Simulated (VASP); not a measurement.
# Pt (Fm-3m) in VASP: a series of runs

The runs below take Pt through relaxation of cell and atoms, single point, with LDA.

Program: VASP 6.6.1. These are calculated values, not measurements. Logs are shortened: lines on timing, memory, paths and dates and some standing lists are left out, and cuts for length are marked.

### 1 The cell of the first run

It takes space group Fm-3m (No. 225, cubic). Conventional cell: a = 3.893 Å, b = 3.893 Å, c = 3.893 Å, α = 90.00°, β = 90.00°, γ = 90.00°. Pt (site symmetry m-3m) has 12 Pt at 2.75 Å within 3.6 Å.

### 2 Relaxation of cell and atoms, LDA

The input, INCAR:

```
PREC = Accurate ; ENCUT = 500
EDIFF = 1E-7 ; ISMEAR = -1
SIGMA = 0.15 ; LREAL = False
LASPH = True ; NELM = 120
ALGO = Normal ; ISIF = 3
LWAVE = False ; LCHARG = False
IBRION = 2 ; NSW = 80
EDIFFG = -0.001 ; GGA_COMPAT = False
NELMIN = 4
```

The input, KPOINTS:

```
Automatic mesh
0
Gamma
  16 16 16
```

The input, POSCAR:

```
Pt
1.0
    0.0000000000      1.9466910583      1.9466910583
    1.9466910583      0.0000000000      1.9466910583
    1.9466910583      1.9466910583      0.0000000000
Pt
1
Direct
    0.0000000000      0.0000000000      0.0000000000
```

Potentials or basis: VASP PAW LDA potentials, release 64 (Pt).

Launch:

```bash
$ cat potpaw_LDA.64/Pt/POTCAR > POTCAR
$ mpirun -np 1 vasp_std > vasp.out
```

OUTCAR:

```text
PREC = Accurate
   ENCUT = 500
   EDIFF = 1E-7
   ISMEAR = -1
   LREAL = False
   LASPH = True
   NELM = 120
   ISIF = 3
   IBRION = 2
   NSW = 80
   EDIFFG = -0.001
   NELMIN = 4

 ion  position               nearest neighbor table
   1  0.000  0.000  0.000-

  LATTYP: Found a face centered cubic cell.
 ALAT       =     3.8933821166

  Lattice vectors:

 A1 = (   0.0000000000,   1.9466910583,   1.9466910583)
 A2 = (   1.9466910583,   0.0000000000,   1.9466910583)
 A3 = (   1.9466910583,   1.9466910583,   0.0000000000)

Analysis of symmetry for initial positions (statically):
=====================================================================
 Subroutine PRICEL returns:
 Original cell was already a primitive cell.

 Routine SETGRP: Setting up the symmetry group for a
 face centered cubic supercell.

 Subroutine GETGRP returns: Found 48 space group operations
 (whereof 48 operations were pure point group operations)
 out of a pool of 48 trial point group operations.

The static configuration has the point symmetry O_h .

Analysis of symmetry for dynamics (positions and initial velocities):
=====================================================================
 Subroutine PRICEL returns:
 Original cell was already a primitive cell.

 Routine SETGRP: Setting up the symmetry group for a
 face centered cubic supercell.

 Subroutine GETGRP returns: Found 48 space group operations
 (whereof 48 operations were pure point group operations)
 out of a pool of 48 trial point group operations.

The dynamic configuration has the point symmetry O_h .

 Subroutine INISYM returns: Found 48 space group operations
 (whereof 48 operations are pure point group operations),
 and found     1 'primitive' translations

----------------------------------------------------------------------------------------

                                     Primitive cell

  volume of cell :      14.7544

  direct lattice vectors                    reciprocal lattice vectors
     0.000000000  1.946691058  1.946691058    -0.256846097  0.256846097  0.256846097
     1.946691058  0.000000000  1.946691058     0.256846097 -0.256846097  0.256846097
     1.946691058  1.946691058  0.000000000     0.256846097  0.256846097 -0.256846097

  length of vectors
     2.753036896  2.753036896  2.753036896     0.444870489  0.444870489  0.444870489

  position of ions in fractional coordinates (direct lattice)
[... 100 lines left out ...]
  Thomas-Fermi vector in A             =   2.557042
   LORBIT       =      0    0 simple, 1 ext, 2 COOP (PROOUT), +10 PAW based schemes
   GGA     = CA    functional components
   LHFCALC =     F    Hartree Fock is set to
   AEXX    =    0.0000 exact exchange contribution
   IVDW    =     0    specifies the selected vdW correction
   LEPSILON=     F    determine dielectric tensor
   LRPA    =     F    only Hartree local field effects (RPA)
 conjugate gradient relaxation of ions
 non-spin polarized calculation
  energy-cutoff  :      500.00
  volume of cell :       14.75
 maximum number of plane-waves:       388
   NGX =  9   NGY =  9   NGZ =  9

--------------------------------------- Ionic step        1  -------------------------------------------

 number of electron      10.0000000 magnetization

 Free energy of the ion-electron system (eV)
  ---------------------------------------------------
  ext. energy  EPLUGINS =         0.00000000
  ---------------------------------------------------
  free energy    TOTEN  =        -7.56598465 eV

  energy without entropy =       -7.45909124  energy(sigma->0) =       -7.51253794

------------------------ aborting loop because EDIFF is reached ----------------------------------------

  FORCE on cell =-STRESS in cart. coord.  units (eV):
  Direction    XX          YY          ZZ          XY          YZ          ZX
  --------------------------------------------------------------------------------------
  -------------------------------------------------------------------------------------
  Total        0.1505060      0.1505060      0.1505060      0.0000000      0.0000000      0.0000000
  in kB       16.3434295     16.3434295     16.3434295      0.0000000      0.0000000      0.0000000
  external PRESSURE =      16.3434295 kB  Pullay stress =       0.0000000 kB
[... 86 lines left out ...]
  FREE ENERGIE OF THE ION-ELECTRON SYSTEM (eV)
  ---------------------------------------------------
  free  energy   TOTEN  =        -7.5663829663 eV

  energy  without entropy=       -7.4588189431  energy(sigma->0) =       -7.51260095

[... ionic steps 4 to 10 ...]

--------------------------------------- Ionic step       11  -------------------------------------------

 number of electron      10.0000000 magnetization

------------------------ aborting loop because EDIFF is reached ----------------------------------------
[... 65 lines left out ...]
--------------------------------------- Ionic step       13  -------------------------------------------

 number of electron      10.0000000 magnetization

 Free energy of the ion-electron system (eV)
  ---------------------------------------------------
  ext. energy  EPLUGINS =         0.00000000
  ---------------------------------------------------
  free energy    TOTEN  =        -7.56638298 eV

  energy without entropy =       -7.45882812  energy(sigma->0) =       -7.51260555

 E-fermi :  11.4817     XC(G=0): -13.7841

 val. band max:       11.4788598210   @ k =   0.5000   0.3125   0.0625
 cond. band min:      11.4877654311   @ k =   0.4375   0.1250   0.0000
 fundamental gap:      0.0089056100
 Fermi energy:        11.4817411267

 k-point     1 :       0.0000    0.0000    0.0000
  band No.  band energies     occupation
      1       1.0326      2.00000
      2       7.5452      2.00000
      3       7.5452      2.00000
      4       7.5452      2.00000
      5       9.7956      1.99997
      6       9.7956      1.99997
      7      26.0404      0.00000
      8      31.0537      0.00000
      9      31.0537      0.00000
[... 265 lines left out ...]
 k-point    24 :      -0.0625    0.0625    0.0000
  band No.  band energies     occupation
      1       1.4542      2.00000
      2       7.3382      2.00000
      3       7.6989      2.00000
      4       7.7451      2.00000
      5       9.5942      1.99999
      6       9.8222      1.99997
      7      26.6950      0.00000
      8      29.4802      0.00000
      9      31.1479      0.00000

 [... further k-points ...]
[... 5 lines left out ...]
  --------------------------------------------------------------------------------------
  -------------------------------------------------------------------------------------
  Total        0.0009252      0.0009252      0.0009252      0.0000000      0.0000000      0.0000000
  in kB        0.0999339      0.0999339      0.0999339      0.0000000      0.0000000      0.0000000
  external PRESSURE =       0.0999339 kB  Pullay stress =       0.0000000 kB
[... 16 lines left out ...]
  FREE ENERGIE OF THE ION-ELECTRON SYSTEM (eV)
  ---------------------------------------------------
  free  energy   TOTEN  =        -7.5663829758 eV

  energy  without entropy=       -7.4588281165  energy(sigma->0) =       -7.51260555

 reached required accuracy - stopping structural energy minimisation
```

OSZICAR:

```text
N       E                     dE             d eps       ncg     rms          rms(c)
DAV:   1     0.343656403811E+02    0.34366E+02   -0.53746E+03  2762   0.997E+02
DAV:   2    -0.758176576842E+01   -0.41947E+02   -0.39892E+02  2721   0.183E+02
DAV:   3    -0.799760559512E+01   -0.41584E+00   -0.41239E+00  3075   0.188E+01
[... 81 lines left out ...]
       N       E                     dE             d eps       ncg     rms          rms(c)
DAV:   1    -0.756638298884E+01   -0.25370E-07   -0.30651E-07  2111   0.599E-03    0.819E-04
DAV:   2    -0.756638297715E+01    0.11691E-07   -0.36890E-08  1311   0.173E-03    0.325E-04
DAV:   3    -0.756638297683E+01    0.32242E-09   -0.38364E-09  1311   0.531E-04    0.171E-04
DAV:   4    -0.756638297581E+01    0.10199E-08   -0.19125E-10  1311   0.128E-04
  13 F= -.75663830E+01 E0= -.75126055E+01  d E =-.295971E-07
```

It took 55 s on 1 thread of Intel Xeon (Emerald Rapids), shared host; peak memory 0.14 GiB.

What came out:

```
Free energy                           : -7.5664 eV
Relaxed volume                        : 14.83 Å³/atom
Relaxed cell                          : a = 2.758 Å, b = 2.758 Å, c = 2.758 Å, α = 60.00°, β = 60.00°, γ = 60.00°
Space group after relaxing (to 0.1 Å) : Fm-3m (No. 225)
Energy gained by relaxing             : 0.4 meV/atom
Ionic steps                           : 13
Pressure after relaxing               : 0.0 GPa
Band gap on the k mesh                : zero (bands 5 and 6 overlap by 2.29 eV)
```

The path:
| step | energy change (eV) | largest force (eV/Å) | pressure (GPa) | volume (Å³) |
| --- | --- | --- | --- | --- |
| 1 | 0.0000 | 0.0000 | 1.63 | 14.75 |
| 2 | 0.0033 | 0.0000 | -4.74 | 15.08 |
| 3 | -0.0004 | 0.0000 | -0.01 | 14.83 |
| 4 | -0.0004 | 0.0000 | 0.02 | 14.83 |
| 5 | -0.0004 | 0.0000 | 0.02 | 14.83 |
| 6 | -0.0004 | 0.0000 | 0.02 | 14.83 |
| 7 | -0.0004 | 0.0000 | 0.02 | 14.83 |
| 8 | -0.0004 | 0.0000 | 0.02 | 14.83 |
| 9 | -0.0004 | 0.0000 | 0.02 | 14.83 |
| 10 | -0.0004 | 0.0000 | 0.02 | 14.83 |
| 11 | -0.0004 | 0.0000 | 0.02 | 14.83 |
| 12 | -0.0004 | 0.0000 | 0.01 | 14.83 |
| 13 | -0.0004 | 0.0000 | 0.01 | 14.83 |

Final structure:
```cif
data_structure
_symmetry_space_group_name_H-M 'P 1'
_symmetry_Int_Tables_number 1
_cell_length_a 2.7579
_cell_length_b 2.7579
_cell_length_c 2.7579
_cell_angle_alpha 60.000
_cell_angle_beta 60.000
_cell_angle_gamma 60.000
_cell_volume 14.83
loop_
_atom_site_label
_atom_site_type_symbol
_atom_site_fract_x
_atom_site_fract_y
_atom_site_fract_z
_atom_site_occupancy
Pt1 Pt 0.00000 0.00000 0.00000 1
```

Caveat: spin-orbit coupling is left out, which moves the levels of the heavy elements.

### 3 Single point, LDA

This run uses another cell than the first one, of 14.79 Å³/atom.

The input, INCAR:

```
PREC = Accurate ; ENCUT = 500
EDIFF = 1E-6 ; ISMEAR = -1
SIGMA = 0.15 ; LREAL = F
LASPH = T ; NELM = 120
ALGO = Normal ; ISIF = 2
LWAVE = F ; LCHARG = F
NBANDS = 11 ; GGA_COMPAT = F
```

The input, KPOINTS:

```
regular mesh
0
Gamma
  16 16 16
```

The input, POSCAR:

```
Pt
1.0
    0.0000000000      1.9484237326      1.9484237326
    1.9484237326      0.0000000000      1.9484237326
    1.9484237326      1.9484237326      0.0000000000
Pt
1
Direct
    0.0000000000      0.0000000000      0.0000000000
```

Potentials or basis: VASP PAW LDA potentials, release 64 (Pt).

Launch:

```bash
$ cat potpaw_LDA.64/Pt/POTCAR > POTCAR
$ mpirun -np 1 vasp_std > vasp.out
```

Run time: 17 s. Hardware: 1 thread of Intel Xeon 8481C, shared host; peak memory 0.14 GiB.

The run converged. Its results:

```
Free energy            : -7.5663 eV
Pressure               : 0.8 GPa
Band gap on the k mesh : zero (bands 5 and 6 overlap by 2.30 eV)
```

Levels at points of the mesh, in eV from the Fermi level:
```tsv
k point	band 2	band 3	band 4	band 5	band 6	band 7	band 8	band 9
(0.00, 0.00, 0.00)	-3.95	-3.95	-3.95	-1.69	-1.69	14.55	19.58	19.58
(0.50, 0.00, 0.00)	-4.01	-4.01	-0.58	0.03	0.03	5.96	14.12	19.01
(0.50, 0.50, 0.00)	-6.87	0.01	0.50	0.50	1.71	9.06	11.38	11.38
```

Caveat: spin-orbit coupling is left out, which moves the levels of the heavy elements.
